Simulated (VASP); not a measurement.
# NiO2 (P6_3/mmc) in VASP: notebook, part 2 of 2

VASP 6.6.1. Earlier steps stand in the parts before.

**3. Single point, r2SCAN**

This run uses another cell than the first one, of the same volume but with other edges.

Contents of POSCAR:

```
NiO2
1.0
    2.9876108749      0.0000000000      0.0000000000
   -1.4938054374      2.5873469143      0.0000000000
    0.0000000000      0.0000000000      8.8504433087
Ni O
2 4
Direct
    0.0000000000      0.0000000000      0.0000000000
    0.0000000000      0.0000000000      0.5000000000
    0.6666666667      0.3333333333      0.0915931262
    0.6666666667      0.3333333333      0.4084068738
    0.3333333333      0.6666666667      0.9084068738
    0.3333333333      0.6666666667      0.5915931262
```

Contents of INCAR.step1:

```
SYSTEM = NiO2
PREC     = Accurate       ! precision mode
ENCUT    = 520            ! plane-wave cutoff, eV
ISMEAR   = 0              ! smearing method
SIGMA    = 0.05           ! smearing width, eV
LREAL    = .False.        ! projectors in reciprocal space
LASPH    = .True.         ! aspherical terms in the spheres
NELM     = 80             ! most SCF steps
NBANDS   = 31             ! bands
GGA      = PE             ! functional
ALGO     = Normal         ! electronic algorithm
EDIFF    = 1E-4           ! SCF threshold, eV
LWAVE    = .True.         ! write WAVECAR
LCHARG   = .False.        ! write CHGCAR
```

Contents of INCAR.step2:

```
SYSTEM = NiO2
PREC     = Accurate       ! precision mode
ENCUT    = 520            ! plane-wave cutoff, eV
EDIFF    = 1E-6           ! SCF threshold, eV
ISMEAR   = 0              ! smearing method
SIGMA    = 0.05           ! smearing width, eV
LREAL    = .False.        ! projectors in reciprocal space
LASPH    = .True.         ! aspherical terms in the spheres
NELM     = 80             ! most SCF steps
ALGO     = Normal         ! electronic algorithm
ISIF     = 2              ! what is computed and relaxed
LWAVE    = .False.        ! write WAVECAR
LCHARG   = .False.        ! write CHGCAR
METAGGA  = R2SCAN         ! meta-GGA
LMIXTAU  = .True.       
NBANDS   = 31             ! bands
ISTART   = 1
```

Contents of KPOINTS:

```
Automatic mesh
0
Gamma
  12 12 4
  0 0 0
```

Potentials or basis: VASP PAW PBE potentials, release 64 (Ni, O).

Started as:

```bash
> cat potpaw_PBE.64/Ni/POTCAR potpaw_PBE.64/O/POTCAR > POTCAR
> cp INCAR.step1 INCAR
> mpirun -np 1 vasp_std > vasp.out
> cp INCAR.step2 INCAR
> mpirun -np 1 vasp_std > vasp.out
```

OUTCAR:

```text
SYSTEM = NiO2
   PREC = Accurate
   ENCUT = 520
   EDIFF = 1E-6
   ISMEAR = 0
   LREAL = .False.
   LASPH = .True.
   NELM = 80
   ISIF = 2
   METAGGA = R2SCAN
   ISTART = 1

 ion  position               nearest neighbor table
   1  0.000  0.000  0.000-   3 1.91   5 1.91   5 1.91   3 1.91   3 1.91   5 1.91
   2  0.000  0.000  0.500-   4 1.91   6 1.91   6 1.91   4 1.91   4 1.91   6 1.91
   3  0.667  0.333  0.092-   1 1.91   1 1.91   1 1.91
   4  0.667  0.333  0.408-   2 1.91   2 1.91   2 1.91
   5  0.333  0.667  0.908-   1 1.91   1 1.91   1 1.91
   6  0.333  0.667  0.592-   2 1.91   2 1.91   2 1.91

  LATTYP: Found a hexagonal cell.
 ALAT       =     2.9876108749
 C/A-ratio  =     2.9623815414

  Lattice vectors:

 A1 = (   2.9876108749,   0.0000000000,   0.0000000000)
 A2 = (  -1.4938054374,   2.5873469143,   0.0000000000)
 A3 = (   0.0000000000,   0.0000000000,   8.8504433087)

Analysis of symmetry for initial positions (statically):
=====================================================================
 Subroutine PRICEL returns:
 Original cell was already a primitive cell.

 Routine SETGRP: Setting up the symmetry group for a
 hexagonal supercell.

 Subroutine GETGRP returns: Found 24 space group operations
 (whereof 12 operations were pure point group operations)
 out of a pool of 24 trial point group operations.

The static configuration has the point symmetry D_3d.
 The point group associated with its full space group is D_6h.

Analysis of symmetry for dynamics (positions and initial velocities):
=====================================================================
 Subroutine PRICEL returns:
 Original cell was already a primitive cell.

 Routine SETGRP: Setting up the symmetry group for a
 hexagonal supercell.

 Subroutine GETGRP returns: Found 24 space group operations
 (whereof 12 operations were pure point group operations)
 out of a pool of 24 trial point group operations.

The dynamic configuration has the point symmetry D_3d.
[... 125 lines left out ...]
   IALGO  =     38    algorithm
   IMIX   =      4    mixing-type and parameters
     AMIX     =   0.40;   BMIX     =  1.00
     AMIX_MAG =   1.60;   BMIX_MAG =  1.00
  volume/ion in A,a.u.               =      11.40        76.95
  Fermi-wavevector in a.u.,A,eV,Ry     =   1.413116  2.670402 27.169431  1.996897
  Thomas-Fermi vector in A             =   2.534795
   LORBIT       =      0    0 simple, 1 ext, 2 COOP (PROOUT), +10 PAW based schemes
   METAGGA = R2SCAN    functional components
   LHFCALC =     F    Hartree Fock is set to
   AEXX    =    0.0000 exact exchange contribution
   IVDW    =     0    specifies the selected vdW correction
   LEPSILON=     F    determine dielectric tensor
   LRPA    =     F    only Hartree local field effects (RPA)
 non-spin polarized calculation
 Gauss-broadening in eV      SIGMA  =   0.05
  energy-cutoff  :      520.00
  volume of cell :       68.41
 maximum number of plane-waves:      1869
 NGX is ok and might be reduce to    24

 number of electron      44.0000020 magnetization

 Free energy of the ion-electron system (eV)
  ---------------------------------------------------
  ext. energy  EPLUGINS =         0.00000000
  ---------------------------------------------------
  free energy    TOTEN  =       -51.96997098 eV

  energy without entropy =      -51.96997098  energy(sigma->0) =      -51.96997098

 E-fermi :   1.9798     XC(G=0): -10.9667

 val. band max:        1.7378446493   @ k =   0.1667   0.1667   0.0000
 cond. band min:       2.3728835748   @ k =   0.3333  -0.0000   0.0000
 fundamental gap:      0.6350389255
 Fermi energy:         1.9797791493

 k-point     1 :       0.0000    0.0000    0.0000
  band No.  band energies     occupation
      1     -18.7455      2.00000
      2     -18.6306      2.00000
      3     -16.0776      2.00000
      4     -15.8688      2.00000
      5      -4.1483      2.00000
      6      -4.1483      2.00000
[... 805 lines left out ...]
     30      15.1605      0.00000
     31      15.8144      0.00000

 [... further k-points ...]
[... 5 lines left out ...]
  --------------------------------------------------------------------------------------
  -------------------------------------------------------------------------------------
  Total       -8.6158212     -8.6158212      3.1606437     -0.0000000      0.0000000      0.0000000
  in kB     -201.7732280   -201.7732280     74.0188620     -0.0000000      0.0000000      0.0000000
  external PRESSURE =    -109.8425313 kB  Pullay stress =       0.0000000 kB

 VOLUME and BASIS-vectors are now :
 -----------------------------------------------------------------------------
  energy-cutoff  :      520.00
  volume of cell :       68.41
      direct lattice vectors                 reciprocal lattice vectors
     2.987610875  0.000000000  0.000000000     0.334715611  0.193248148  0.000000000
    -1.493805437  2.587346914  0.000000000     0.000000000  0.386496296  0.000000000
     0.000000000  0.000000000  8.850443309     0.000000000  0.000000000  0.112988691

 POSITION                                       TOTAL-FORCE (eV/Angst)
 -----------------------------------------------------------------------------------
      0.00000      0.00000      0.00000         0.000000     -0.000000     -0.000000
      0.00000      0.00000      4.42522         0.000000     -0.000000     -0.000000
      1.49381      0.86245      0.81064         0.000000     -0.000000      0.687884
      1.49381      0.86245      3.61458         0.000000     -0.000000     -0.687884
     -0.00000      1.72490      8.03980        -0.000000      0.000000     -0.687884
     -0.00000      1.72490      5.23586        -0.000000      0.000000      0.687884
 -----------------------------------------------------------------------------------
    total drift:                                0.000000     -0.000000      0.000000

  FREE ENERGIE OF THE ION-ELECTRON SYSTEM (eV)
  ---------------------------------------------------
  free  energy   TOTEN  =       -51.9699709795 eV

  energy  without entropy=      -51.9699709795  energy(sigma->0) =      -51.96997098
```

OUTCAR.step1:

```text
SYSTEM = NiO2
   PREC = Accurate
   ENCUT = 520
   ISMEAR = 0
   LREAL = .False.
   LASPH = .True.
   NELM = 80
[... 1055 lines left out ...]
      1.49381      0.86245      3.61458         0.000000      0.000000     -0.846684
     -0.00000      1.72490      8.03980        -0.000000      0.000000     -0.846684
     -0.00000      1.72490      5.23586         0.000000     -0.000000      0.846684
 -----------------------------------------------------------------------------------
    total drift:                                0.000000     -0.000000      0.000000

  FREE ENERGIE OF THE ION-ELECTRON SYSTEM (eV)
  ---------------------------------------------------
  free  energy   TOTEN  =       -34.3045648515 eV

  energy  without entropy=      -34.3045648515  energy(sigma->0) =      -34.30456485
```

OSZICAR.step1:

```text
N       E                     dE             d eps       ncg     rms          rms(c)
DAV:   1     0.446251908281E+03    0.44625E+03   -0.21230E+04  3534   0.165E+03
DAV:   2     0.587630266489E+01   -0.44038E+03   -0.39638E+03  3935   0.406E+02
DAV:   3    -0.495017005734E+02   -0.55378E+02   -0.53831E+02  4052   0.165E+02
DAV:   4    -0.509003927358E+02   -0.13987E+01   -0.13954E+01  4115   0.283E+01
DAV:   5    -0.509363342100E+02   -0.35941E-01   -0.35937E-01  4777   0.430E+00    0.379E+01
DAV:   6    -0.683974344767E+02   -0.17461E+02   -0.12673E+02  5265   0.200E+02    0.732E+01
DAV:   7    -0.382740623742E+02    0.30123E+02   -0.32088E+01  4405   0.104E+02    0.240E+01
DAV:   8    -0.351293321078E+02    0.31447E+01   -0.23072E+01  4796   0.983E+01    0.113E+01
DAV:   9    -0.344676601929E+02    0.66167E+00   -0.59626E+00  5130   0.448E+01    0.426E+00
DAV:  10    -0.344865126745E+02   -0.18852E-01   -0.83709E-01  3793   0.637E+00    0.406E+00
DAV:  11    -0.343087940110E+02    0.17772E+00   -0.32057E-01  4082   0.128E+01    0.843E-01
DAV:  12    -0.343077267387E+02    0.10673E-02   -0.33080E-02  4073   0.120E+00    0.712E-01
DAV:  13    -0.343054874416E+02    0.22393E-02   -0.31612E-03  4373   0.105E+00    0.425E-01
DAV:  14    -0.343047312288E+02    0.75621E-03   -0.90301E-04  4410   0.566E-01    0.155E-01
DAV:  15    -0.343045563894E+02    0.17484E-03   -0.37135E-04  3216   0.346E-01    0.502E-02
DAV:  16    -0.343045648515E+02   -0.84621E-05   -0.16740E-04  2537   0.980E-02
   1 F= -.34304565E+02 E0= -.34304565E+02  d E =-.901362E-13
```

Wall time 4.2 min (1 thread of Intel Xeon 6975P-C (Granite Rapids), shared host); peak memory 0.25 GiB.

What came out:

| Quantity | Value |
| --- | --- |
| Free energy | -51.9700 eV |
| Pressure | -11.0 GPa |
| Largest force | 0.688 eV/Å |
| Band gap on the k mesh | 0.64 eV (least direct gap 0.80 eV) |

Forces on the atoms (eV/Å):
```
Ni   0.000  0.000  0.000
Ni   0.000  0.000  0.000
O    0.000  0.000  0.688
O    0.000  0.000 -0.688
O    0.000  0.000 -0.688
O    0.000  0.000  0.688
```

Levels at points of the mesh, in eV from the valence-band top:
```tsv
k point	band 19	band 20	band 21	band 22	band 23	band 24	band 25	band 26
(0.00, 0.00, 0.00)	-1.32	-0.69	-0.53	-0.17	2.06	2.06	2.12	2.12
(0.50, 0.00, 0.00)	-1.73	-1.30	-1.12	-0.94	0.85	1.30	2.08	2.17
(0.00, 0.00, 0.50)	-1.37	-1.37	-0.26	-0.26	2.09	2.09	2.09	2.09
(0.50, 0.00, 0.50)	-1.48	-1.48	-1.08	-1.08	1.09	1.09	2.12	2.12
```

Caveat: the stress differs along the axes, from -20 to 7 GPa; semilocal functionals underestimate gaps, and a narrow one can read as zero; the PAW data sets were made with another functional, which shifts forces and pressure a little; the run has no spin polarisation.

**4. Single point, r2SCAN**

This run uses another cell than the first one, of the same volume but with other edges.

POSCAR, as its differences from that of step 3:

```diff
@@ -2,5 +2,5 @@
 1.0
-    2.9876108749      0.0000000000      0.0000000000
-   -1.4938054374      2.5873469143      0.0000000000
-    0.0000000000      0.0000000000      8.8504433087
+    2.5412042705      0.0000000000      0.0000000000
+   -1.2706021352      2.2007474544      0.0000000000
+    0.0000000000      0.0000000000     12.2330270137
 Ni O
```

Contents of INCAR.step1:

```
PREC = Accurate ; ENCUT = 520
ISMEAR = 0 ; SIGMA = 0.05
LREAL = False ; LASPH = True
NELM = 80 ; NBANDS = 31
GGA = PE ; ALGO = Normal
EDIFF = 1E-4 ; LWAVE = True
LCHARG = False
```

Contents of INCAR.step2:

```
PREC = Accurate ; ENCUT = 520
EDIFF = 1E-7 ; ISMEAR = 0
SIGMA = 0.05 ; LREAL = False
LASPH = True ; NELM = 80
ALGO = Normal ; ISIF = 2
LWAVE = False ; LCHARG = False
METAGGA = R2SCAN ; LMIXTAU = True
NBANDS = 31 ; ISTART = 1
```

Contents of KPOINTS:

```
Automatic mesh
0
Gamma
  12 12 4
```

Potentials or basis: VASP PAW PBE potentials, release 64 (Ni, O).

Started as:

```bash
> cat potpaw_PBE.64/Ni/POTCAR potpaw_PBE.64/O/POTCAR > POTCAR
> cp INCAR.step1 INCAR
> mpirun -np 1 vasp_std > vasp.out
> cp INCAR.step2 INCAR
> mpirun -np 1 vasp_std > vasp.out
```

OUTCAR:

```text
PREC = Accurate
   ENCUT = 520
   EDIFF = 1E-7
   ISMEAR = 0
   LREAL = False
   LASPH = True
   NELM = 80
   ISIF = 2
   METAGGA = R2SCAN
   ISTART = 1

 ion  position               nearest neighbor table
   1  0.000  0.000  0.000-   3 1.85   5 1.85   5 1.85   3 1.85   3 1.85   5 1.85
   2  0.000  0.000  0.500-   4 1.85   6 1.85   6 1.85   4 1.85   4 1.85   6 1.85
   3  0.667  0.333  0.092-   1 1.85   1 1.85   1 1.85
   4  0.667  0.333  0.408-   2 1.85   2 1.85   2 1.85
   5  0.333  0.667  0.908-   1 1.85   1 1.85   1 1.85
   6  0.333  0.667  0.592-   2 1.85   2 1.85   2 1.85
[... 1026 lines left out ...]
  -------------------------------------------------------------------------------------
  Total       13.1622258     13.1622258     -6.2999737      0.0000000      0.0000000      0.0000000
  in kB      308.2451121    308.2451121   -147.5385804      0.0000000      0.0000000      0.0000000
  external PRESSURE =     156.3172146 kB  Pullay stress =       0.0000000 kB

 VOLUME and BASIS-vectors are now :
 -----------------------------------------------------------------------------
  energy-cutoff  :      520.00
  volume of cell :       68.41
      direct lattice vectors                 reciprocal lattice vectors
     2.541204271  0.000000000  0.000000000     0.393514214  0.227195537  0.000000000
    -1.270602135  2.200747454  0.000000000     0.000000000  0.454391074  0.000000000
     0.000000000  0.000000000 12.233027014     0.000000000  0.000000000  0.081745916

 POSITION                                       TOTAL-FORCE (eV/Angst)
 -----------------------------------------------------------------------------------
      0.00000      0.00000      0.00000        -0.000000     -0.000000      0.000000
      0.00000      0.00000      6.11651        -0.000000     -0.000000      0.000000
      1.27060      0.73358      1.12046         0.000000      0.000000     -1.361653
      1.27060      0.73358      4.99605        -0.000000      0.000000      1.361653
     -0.00000      1.46716     11.11257        -0.000000      0.000000      1.361653
     -0.00000      1.46716      7.23697         0.000000     -0.000000     -1.361653
 -----------------------------------------------------------------------------------
    total drift:                               -0.000000      0.000000      0.000000

  FREE ENERGIE OF THE ION-ELECTRON SYSTEM (eV)
  ---------------------------------------------------
  free  energy   TOTEN  =       -51.2112535695 eV

  energy  without entropy=      -51.2112535695  energy(sigma->0) =      -51.21125357
```

OUTCAR.step1:

```text
PREC = Accurate
   ENCUT = 520
   ISMEAR = 0
   LREAL = False
   LASPH = True
[... 1055 lines left out ...]
      1.27060      0.73358      1.12046         0.000000     -0.000000     -0.659784
      1.27060      0.73358      4.99605         0.000000     -0.000000      0.659784
     -0.00000      1.46716     11.11257        -0.000000      0.000000      0.659784
     -0.00000      1.46716      7.23697        -0.000000      0.000000     -0.659784
 -----------------------------------------------------------------------------------
    total drift:                               -0.000000      0.000000     -0.000000

  FREE ENERGIE OF THE ION-ELECTRON SYSTEM (eV)
  ---------------------------------------------------
  free  energy   TOTEN  =       -33.0926017892 eV

  energy  without entropy=      -33.0926017892  energy(sigma->0) =      -33.09260179
```

OSZICAR.step1:

```text
N       E                     dE             d eps       ncg     rms          rms(c)
DAV:   1     0.464077170230E+03    0.46408E+03   -0.21427E+04  3542   0.167E+03
DAV:   2     0.109997776495E+02   -0.45308E+03   -0.40673E+03  3927   0.414E+02
DAV:   3    -0.465178270493E+02   -0.57518E+02   -0.55986E+02  4234   0.170E+02
DAV:   4    -0.479633868675E+02   -0.14456E+01   -0.14430E+01  4102   0.289E+01
DAV:   5    -0.479967456101E+02   -0.33359E-01   -0.33355E-01  4804   0.423E+00    0.422E+01
DAV:   6    -0.597452563011E+02   -0.11749E+02   -0.10836E+02  5471   0.212E+02    0.689E+01
DAV:   7    -0.365575577179E+02    0.23188E+02   -0.26806E+01  4575   0.102E+02    0.228E+01
DAV:   8    -0.332683187238E+02    0.32892E+01   -0.14331E+01  5231   0.916E+01    0.108E+01
DAV:   9    -0.334372922641E+02   -0.16897E+00   -0.56277E+00  5339   0.465E+01    0.524E+00
DAV:  10    -0.331224476523E+02    0.31484E+00   -0.91308E-01  4866   0.206E+01    0.162E+00
DAV:  11    -0.331070326848E+02    0.15415E-01   -0.10430E-01  4326   0.228E+00    0.102E+00
DAV:  12    -0.330928388015E+02    0.14194E-01   -0.43678E-02  5110   0.226E+00    0.251E-01
DAV:  13    -0.330926279510E+02    0.21085E-03   -0.20391E-03  5445   0.833E-01    0.172E-01
DAV:  14    -0.330926017892E+02    0.26162E-04   -0.51111E-04  3979   0.359E-01
   1 F= -.33092602E+02 E0= -.33092602E+02  d E =-.314124E-21
```

Run time: 4.9 min. Hardware: 1 thread of Intel Xeon 6975P-C (Granite Rapids), shared host; peak memory 0.25 GiB.

Results:

```yaml
Free_energy: -51.2113 eV
Pressure: 15.6 GPa
Largest_force: 1.362 eV/Å
Band_gap_on_the_k_mesh: 1.68 eV (least direct gap 1.82 eV)
```

Forces on the atoms (eV/Å):
```
Ni   0.000  0.000  0.000
Ni   0.000  0.000  0.000
O    0.000  0.000 -1.362
O    0.000  0.000  1.362
O    0.000  0.000  1.362
O    0.000  0.000 -1.362
```

Stress tensor (GPa, compression positive):
```
 30.82   0.00   0.00
  0.00  30.82   0.00
  0.00   0.00 -14.75
```

Caveat: the stress differs along the axes, from -15 to 31 GPa; the PAW data sets were made with another functional, which shifts forces and pressure a little; the run has no spin polarisation.

**5. Overview**

```tsv
cell	gap on the mesh (eV)	pressure (GPa)	largest force (eV/Å)
a = 2.729, b = 2.729, c = 10.610 Å, angles 90.0, 90.0, 120.0°, 6 atoms	1.68	4.2	0.10
a = 2.988, b = 2.988, c = 8.850 Å, angles 90.0, 90.0, 120.0°, 6 atoms	0.64	-11.0	0.69
a = 2.541, b = 2.541, c = 12.233 Å, angles 90.0, 90.0, 120.0°, 6 atoms	1.68	15.6	1.36
```

Alike in all rows: task single point; level r2SCAN; potentials or basis VASP PAW PBE potentials, release 64 (Ni, O); no spin polarisation; k mesh 12 × 12 × 4; cutoff (eV) 520; smearing gaussian 0.05 eV.

Caveats: the PAW data sets were made with another functional, which shifts forces and pressure a little; the run has no spin polarisation; the stress differs along the axes, from -1 to 7 GPa (at least some runs); the stress differs along the axes, from -20 to 7 GPa (at least some runs); semilocal functionals underestimate gaps, and a narrow one can read as zero (at least some runs); the stress differs along the axes, from -15 to 31 GPa (at least some runs).

Absolute energies hang on the potentials; compare differences alone.
